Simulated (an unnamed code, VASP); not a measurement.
## Br in VASP and in the unnamed code

INCAR

```
  PREC = Accurate
  ENCUT = 600
  EDIFF = 1E-6
  ISMEAR = 0
  SIGMA = 0.01
  LREAL = F
  LASPH = T
  NELM = 100
  ALGO = Normal
  ISIF = 3
  LWAVE = F
  LCHARG = F
  GGA = PE
  IBRION = 2
  NSW = 100
  EDIFFG = -0.01
```

The input KPOINTS:

```
regular mesh
0
Gamma
  10 10 10
```

Contents of POSCAR:

```
Br
1.0
    0.0000000000      4.2510010227      4.8212561539
    2.1581062209      0.0000000000      4.8212561539
    2.1581062209      4.2510010227      0.0000000000
Br
2
Direct
    0.1220032978      0.1220032978      0.8779967022
    0.8779967022      0.8779967022      0.1220032978
```

Input for the unnamed code:

```yaml
crystal:
  lattice:
    - [0.0, 4.2510010227, 4.8212561539]
    - [2.1581062209, 0.0, 4.8212561539]
    - [2.1581062209, 4.2510010227, 0.0]
  atoms:
    - { symbol: Br, position: [0.1220032978, 0.1220032978, 0.8779967022] }
    - { symbol: Br, position: [0.8779967022, 0.8779967022, 0.1220032978] }
basis:
  ecutwfc: 420
kpoints:
  mp_grid: { grid: [10, 10, 10] }
hamiltonian:
  xc: pbe
scf:
  occupations: { method: gaussian, width: 0.01 }
output:
  forces: true
  stress: true
  eigenvalues: true
relax:
  adjacent_minimum: "off"
  f_tol: 0.01
  max_steps: 80
  cell: { stress_tol: 0.05 }
```

Alike in both runs: task relaxation of cell and atoms; functional PBE; k mesh 10 × 10 × 10; occupations gaussian, width 0.01 eV; no spin polarisation.

|  | VASP | unnamed code |
| --- | --- | --- |
| version | VASP 6.6.1 | unnamed code |
| potentials or method | VASP PAW PBE potentials, release 64 (Br) | scalar-relativistic, plane waves, PAW |
| plane-wave cutoff (eV) | 600 | 420 |
| valence electrons in the cell | 14 | 14 |

VASP gave:

* gap on the k mesh at the Fermi level, each at its own relaxed structure (eV): 0.28
* relaxed volume (Å³/atom): 44.26
* relaxed length of the cell vector where the two differ most in proportion (Å): 5.284

**Question.** Which values does the unnamed code return?

**Answer.** gap on the k mesh at the Fermi level, each at its own relaxed structure (eV): 0.29; relaxed volume (Å³/atom): 44.23; relaxed length of the cell vector where the two differ most in proportion (Å): 5.282.
